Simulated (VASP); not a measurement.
# NiO in VASP: a series of runs

Runs on NiO. Level: PBE. Tasks: relaxation of the atoms, single point.

Program: VASP 6.6.1. These are calculated values, not measurements. Logs are shortened: lines on timing, memory, paths and dates and some standing lists are left out, and cuts for length are marked.

## (1) The cell of the first run

The structure is tetragonal, space group I4/mmm (No. 139). Conventional cell: a = 2.963 Å, b = 2.963 Å, c = 4.316 Å, α = 90.00°, β = 90.00°, γ = 90.00°. Within 2.8 Å of Ni (site symmetry 4/mmm) lie 6 O at 2.10 to 2.16 Å. Within 2.8 Å of O (site symmetry 4/mmm) lie 6 Ni at 2.10 to 2.16 Å.

## (2) Relaxation of the atoms, PBE, collinear spin, ferromagnetic start (z stretched by +3 %)

The input, INCAR:

```
SYSTEM = NiO
ALGO = Normal
EDIFF = 1E-6
EDIFFG = -0.02
ENCUT = 520
GGA = PE
IBRION = 2
ISIF = 2
ISMEAR = -1
ISPIN = 2
KPAR = 4
LASPH = .TRUE.
LCHARG = .FALSE.
LMAXMIX = 4
LORBIT = 11
LREAL = .FALSE.
LWAVE = .FALSE.
MAGMOM = 2 0
NELM = 150
NSW = 80
PREC = Accurate
SIGMA = 0.05
```

The input, KPOINTS:

```
k-points
0
G
  19 19 19
  0 0 0
```

The input, POSCAR:

```
NiO
1.0
    0.0000000000      2.0950300000      2.1578809000
    2.0950300000      0.0000000000      2.1578809000
    2.0950300000      2.0950300000      0.0000000000
Ni O
1 1
Direct
    0.0000000000      0.0000000000      0.0000000000
    0.5000000000      0.5000000000      0.5000000000
```

Potentials or basis: VASP PAW PBE potentials, release 64 (Ni, O).

Run with:

```bash
cat potpaw_PBE.64/Ni/POTCAR potpaw_PBE.64/O/POTCAR > POTCAR
mpirun -np 4 vasp_std > vasp.out
```

OUTCAR:

```text
SYSTEM = NiO
   EDIFF = 1E-6
   EDIFFG = -0.02
   ENCUT = 520
   GGA = PE
   IBRION = 2
   ISIF = 2
   ISMEAR = -1
   ISPIN = 2
   LASPH = .TRUE.
   LORBIT = 11
   LREAL = .FALSE.
   NELM = 150
   NSW = 80
   PREC = Accurate

 ion  position               nearest neighbor table
   1  0.000  0.000  0.000-   2 2.10   2 2.10   2 2.10   2 2.10   2 2.16   2 2.16
   2  0.500  0.500  0.500-   1 2.10   1 2.10   1 2.10   1 2.10   1 2.16   1 2.16

  LATTYP: Found a body centered tetragonal cell.
 ALAT       =     2.9628198396
 C/A-ratio  =     1.4566399692

  Lattice vectors:

 A1 = (  -2.0950300000,   0.0000000000,   2.1578809000)
 A2 = (   2.0950300000,   0.0000000000,   2.1578809000)
 A3 = (   0.0000000000,   2.0950300000,  -2.1578809000)

Analysis of symmetry for initial positions (statically):
=====================================================================
 Subroutine PRICEL returns:
 Original cell was already a primitive cell.

 Routine SETGRP: Setting up the symmetry group for a
 body centered tetragonal supercell.

 Subroutine GETGRP returns: Found 16 space group operations
 (whereof 16 operations were pure point group operations)
 out of a pool of 16 trial point group operations.

The static configuration has the point symmetry D_4h.

Analysis of symmetry for dynamics (positions and initial velocities):
=====================================================================
 Subroutine PRICEL returns:
 Original cell was already a primitive cell.

 Routine SETGRP: Setting up the symmetry group for a
 body centered tetragonal supercell.

 Subroutine GETGRP returns: Found 16 space group operations
 (whereof 16 operations were pure point group operations)
 out of a pool of 16 trial point group operations.

The dynamic configuration has the point symmetry D_4h.

Analysis of structural, dynamic, and magnetic symmetry:
=====================================================================
 Subroutine PRICEL returns:
 Original cell was already a primitive cell.

 Routine SETGRP: Setting up the symmetry group for a
 body centered tetragonal supercell.

 Subroutine GETGRP returns: Found 16 space group operations
 (whereof 16 operations were pure point group operations)
 out of a pool of 16 trial point group operations.

The overall configuration has the point symmetry D_4h.

 Subroutine INISYM returns: Found 16 space group operations
 (whereof 16 operations are pure point group operations),
 and found     1 'primitive' translations

----------------------------------------------------------------------------------------

                                     Primitive cell

  volume of cell :      18.9425

  direct lattice vectors                    reciprocal lattice vectors
     0.000000000  2.095030000  2.157880900    -0.238660067  0.238660067  0.231708803
     2.095030000  0.000000000  2.157880900     0.238660067 -0.238660067  0.231708803
     2.095030000  2.095030000  0.000000000     0.238660067  0.238660067 -0.231708803

  length of vectors
     3.007590511  3.007590511  2.962819840     0.409397392  0.409397392  0.409397392

  position of ions in fractional coordinates (direct lattice)
     0.000000000  0.000000000  0.000000000
     0.500000000  0.500000000  0.500000000

  ion indices of the primitive-cell ions
   primitive index   ion index
                 1           1
                 2           2

----------------------------------------------------------------------------------------

 KPOINTS: k-points

Automatic generation of k-mesh.
 Grid dimensions read from file:
 generate k-points for:   19   19   19

 Generating k-lattice:

  Cartesian coordinates                     Fractional coordinates (reciprocal lattice)
    -0.012561056  0.012561056  0.012195200     0.052631579  0.000000000  0.000000000
     0.012561056 -0.012561056  0.012195200     0.000000000  0.052631579  0.000000000
     0.012561056  0.012561056 -0.012195200     0.000000000  0.000000000  0.052631579

  Length of vectors
     0.021547231  0.021547231  0.021547231

  Shift w.r.t. Gamma in fractional coordinates (k-lattice)
     0.000000000  0.000000000  0.000000000

 Subroutine IBZKPT returns following result:
 ===========================================

 Found    550 irreducible k-points:

 Following reciprocal coordinates:
            Coordinates               Weight
  0.000000  0.000000  0.000000      1.000000
  0.052632  0.000000  0.000000      8.000000
  0.105263  0.000000  0.000000      8.000000
  0.157895  0.000000  0.000000      8.000000
  0.210526  0.000000  0.000000      8.000000
  0.263158  0.000000  0.000000      8.000000
[... 16 lines left out ...]
 -0.315789  0.052632  0.000000      8.000000
 -0.263158  0.052632  0.000000      8.000000
 [... further k-points ...]
   k-points           NKPTS =    550   k-points in BZ     NKDIM =    550   number of bands    NBANDS=     13
   number of dos      NEDOS =    301   number of ions     NIONS =      2
   total plane-waves  NPLWV =  13824
   dimension x,y,z NGX =    24 NGY =   24 NGZ =   24
   dimension x,y,z NGXF=    48 NGYF=   48 NGZF=   48
   ions per type =               1   1
   NGX,Y,Z   is equivalent  to a cutoff of  13.27, 13.27, 13.47 a.u.
   NGXF,Y,Z  is equivalent  to a cutoff of  26.53, 26.53, 26.93 a.u.
 SYSTEM =  NiO
   PREC   = accura    normal or accurate (medium, high low for compatibility)
   ISTART =      0    job   : 0-new  1-cont  2-samecut
   ICHARG =      2    charge: 1-file 2-atom 10-const
   ISPIN  =      2    spin polarized calculation?
   LNONCOLLINEAR =      F non collinear calculations
   LSORBIT =      F    spin-orbit coupling
   LASPH  =      T    aspherical Exc in radial PAW
   ENCUT  =  520.0 eV  38.22 Ry    6.18 a.u.   5.59  5.59  5.51*2*pi/ulx,y,z
   NELM   =    150;   NELMIN=  2; NELMDL= -5     # of ELM steps
   EDIFF  = 0.1E-05   stopping-criterion for ELM
   LREAL  =      F    real-space projection
   EDIFFG = -.2E-01   stopping-criterion for IOM
   NSW    =     80    number of steps for IOM
   IBRION =      2    ionic relax: 0-MD 1-quasi-New 2-CG
   NFREE  =      1    steps in history (QN), initial steepest desc. (CG)
   ISIF   =      2    stress and relaxation
   ISYM   =      2    0-nonsym 1-usesym 2-fastsym
   POTIM  = 0.5000    time-step for ionic-motion
   TEBEG  =    0.0;   TEEND  =   0.0 temperature during run
   PSTRESS=    0.0 pullay stress
   NELECT =      16.0000    total number of electrons
   NUPDOWN=      -1.0000    fix difference up-down
   EMIN   =  10.00;   EMAX   =-10.00  energy-range for DOS
   EFERMI =   0.00;   METHOD = LEGACY
   ISMEAR =    -1;   SIGMA  =   0.05  broadening in eV -4-tet -1-fermi 0-gaus
   EFERMI_NEDOS =   21; number of points for ismear=-14 and -15
   IALGO  =     38    algorithm
   IMIX   =      4    mixing-type and parameters
     AMIX     =   0.40;   BMIX     =  1.00
     AMIX_MAG =   1.60;   BMIX_MAG =  1.00
  volume/ion in A,a.u.               =       9.47        63.92
  Fermi-wavevector in a.u.,A,eV,Ry     =   1.547517  2.924384 32.583364  2.394810
  Thomas-Fermi vector in A             =   2.652599
   LORBIT       =     11    0 simple, 1 ext, 2 COOP (PROOUT), +10 PAW based schemes
   GGA     = PE    functional components
   LHFCALC =     F    Hartree Fock is set to
   AEXX    =    0.0000 exact exchange contribution
   IVDW    =     0    specifies the selected vdW correction
   LEPSILON=     F    determine dielectric tensor
   LRPA    =     F    only Hartree local field effects (RPA)
 conjugate gradient relaxation of ions
 spin polarized calculation
  energy-cutoff  :      520.00
  volume of cell :       18.94
 maximum number of plane-waves:       540
   NGX = 11   NGY = 11   NGZ = 11

 number of electron      16.0000014 magnetization       1.7780919

 Free energy of the ion-electron system (eV)
  ---------------------------------------------------
  ext. energy  EPLUGINS =         0.00000000
  ---------------------------------------------------
  free energy    TOTEN  =       -11.47994212 eV

  energy without entropy =      -11.47092296  energy(sigma->0) =      -11.47543254

 E-fermi :   7.3166     XC(G=0): -12.4497

 val. band max:        7.3165472215   @ k =  -0.4737   0.0526   0.0000
 cond. band min:       7.3174509962   @ k =   0.4737   0.1579   0.1053
 fundamental gap:      0.0009037747
 Fermi energy:         7.3165843599

 spin component 1

 k-point     1 :       0.0000    0.0000    0.0000
  band No.  band energies     occupation
      1     -12.6726      1.00000
      2       4.2100      1.00000
      3       4.2449      1.00000
      4       4.4680      1.00000
      5       4.4680      1.00000
      6       4.5575      1.00000
      7       4.6719      1.00000
      8       4.7949      1.00000
      9       4.7949      1.00000
     10       8.6727      0.00000
     11      25.0767      0.00000
     12      25.9219      0.00000
     13      25.9991      0.00000

 k-point     2 :       0.0526    0.0000    0.0000
  band No.  band energies     occupation
      1     -12.6431      1.00000
      2       3.8789      1.00000
      3       3.9020      1.00000
      4       4.1274      1.00000
      5       4.6421      1.00000
      6       4.7165      1.00000
      7       4.8787      1.00000
      8       4.9405      1.00000
      9       4.9804      1.00000
     10       8.8857      0.00000
     11      24.1322      0.00000
[... 339 lines left out ...]
 k-point    24 :      -0.2632    0.0526    0.0000
  band No.  band energies     occupation
      1     -11.9417      1.00000
      2       0.9496      1.00000
      3       2.1054      1.00000
      4       2.4248      1.00000
      5       5.0256      1.00000
      6       5.1094      1.00000
      7       5.5278      1.00000
      8       6.4580      1.00000
      9       7.0329      0.99658
     10      11.9129      0.00000
     11      18.6728      0.00000
     12      22.1110      0.00000
     13      23.2568      0.00000

 [... further k-points ...]

 spin component 2

 k-point     1 :       0.0000    0.0000    0.0000
  band No.  band energies     occupation
      1     -12.2250      1.00000
      2       4.9642      1.00000
      3       4.9642      1.00000
      4       5.1052      1.00000
      5       5.4928      1.00000
      6       5.6196      1.00000
      7       5.6198      1.00000
      8       6.7742      0.99998
      9       6.8205      0.99995
     10       9.0344      0.00000
     11      25.0109      0.00000
     12      26.1394      0.00000
     13      26.2056      0.00000

 k-point     2 :       0.0526    0.0000    0.0000
  band No.  band energies     occupation
      1     -12.1945      1.00000
      2       4.6579      1.00000
      3       4.8185      1.00000
      4       4.9086      1.00000
      5       5.5780      1.00000
      6       5.6622      1.00000
      7       5.7276      1.00000
      8       6.9057      0.99973
      9       6.9557      0.99927
     10       9.2560      0.00000
     11      24.1962      0.00000
[... 339 lines left out ...]
 k-point    24 :      -0.2632    0.0526    0.0000
  band No.  band energies     occupation
      1     -11.4691      1.00000
      2       1.3971      1.00000
      3       3.2923      1.00000
      4       3.4318      1.00000
      5       6.0280      1.00000
      6       6.2239      1.00000
      7       6.3512      1.00000
      8       8.2153      0.00000
      9       8.9306      0.00000
     10      12.3084      0.00000
     11      18.9674      0.00000
     12      22.4359      0.00000
     13      23.6027      0.00000

 [... further k-points ...]

------------------------ aborting loop because EDIFF is reached ----------------------------------------

  FORCE on cell =-STRESS in cart. coord.  units (eV):
  Direction    XX          YY          ZZ          XY          YZ          ZX
  --------------------------------------------------------------------------------------
  -------------------------------------------------------------------------------------
  Total       -0.1927248     -0.1927248     -0.4247288      0.0000000      0.0000000     -0.0000000
  in kB      -16.3008497    -16.3008497    -35.9239694      0.0000000      0.0000000     -0.0000000
  external PRESSURE =     -22.8418896 kB  Pullay stress =       0.0000000 kB

 VOLUME and BASIS-vectors are now :
 -----------------------------------------------------------------------------
  energy-cutoff  :      520.00
  volume of cell :       18.94
      direct lattice vectors                 reciprocal lattice vectors
     0.000000000  2.095030000  2.157880900    -0.238660067  0.238660067  0.231708803
     2.095030000  0.000000000  2.157880900     0.238660067 -0.238660067  0.231708803
     2.095030000  2.095030000  0.000000000     0.238660067  0.238660067 -0.231708803

 POSITION                                       TOTAL-FORCE (eV/Angst)
 -----------------------------------------------------------------------------------
      0.00000      0.00000      0.00000        -0.000000      0.000000      0.000000
      2.09503      2.09503      2.15788         0.000000     -0.000000      0.000000
 -----------------------------------------------------------------------------------
    total drift:                                0.000000     -0.000000     -0.000000

  FREE ENERGIE OF THE ION-ELECTRON SYSTEM (eV)
  ---------------------------------------------------
  free  energy   TOTEN  =       -11.4799421207 eV

  energy  without entropy=      -11.4709229604  energy(sigma->0) =      -11.47543254

 reached required accuracy - stopping structural energy minimisation

 total charge

# of ion       s       p       d       tot
------------------------------------------
    1        0.321   0.377   8.221   8.918
    2        1.557   3.405   0.000   4.961
--------------------------------------------------
tot          1.877   3.782   8.221  13.880

 magnetization (x)

# of ion       s       p       d       tot
------------------------------------------
    1        0.011   0.014   1.436   1.461
    2        0.027   0.246   0.000   0.273
--------------------------------------------------
tot          0.038   0.260   1.436   1.734
```

Run time: 32 s. Hardware: 4 MPI ranks of Intel Xeon 6975P-C (Granite Rapids), shared host; peak memory 0.32 GiB.

Results:

| Property | Result |
| --- | --- |
| Free energy | -11.4799 eV |
| Pressure after relaxing | -2.3 GPa |
| Net moment | 1.78 μB per cell |
| Site moments | Ni +1.46; O +0.27 μB |
| Valence electrons inside the program's atomic spheres | Ni 8.92; O 4.96 |

Final structure:
```
Ni O
1.0
     0.00000    2.09503    2.15788
     2.09503    0.00000    2.15788
     2.09503    2.09503    0.00000
Ni O
1 1
Direct
  0.00000 0.00000 0.00000
  0.50000 0.50000 0.50000
```

Caveat: the cell differs from its parent crystal (z stretched by +3 %); a cell with one magnetic atom can't hold antiferromagnetic order, which such compounds often take; semilocal functionals often make such compounds metallic where correlation or magnetic order opens a gap, which also shifts bond lengths.

(Continued in part 2 of 2.)
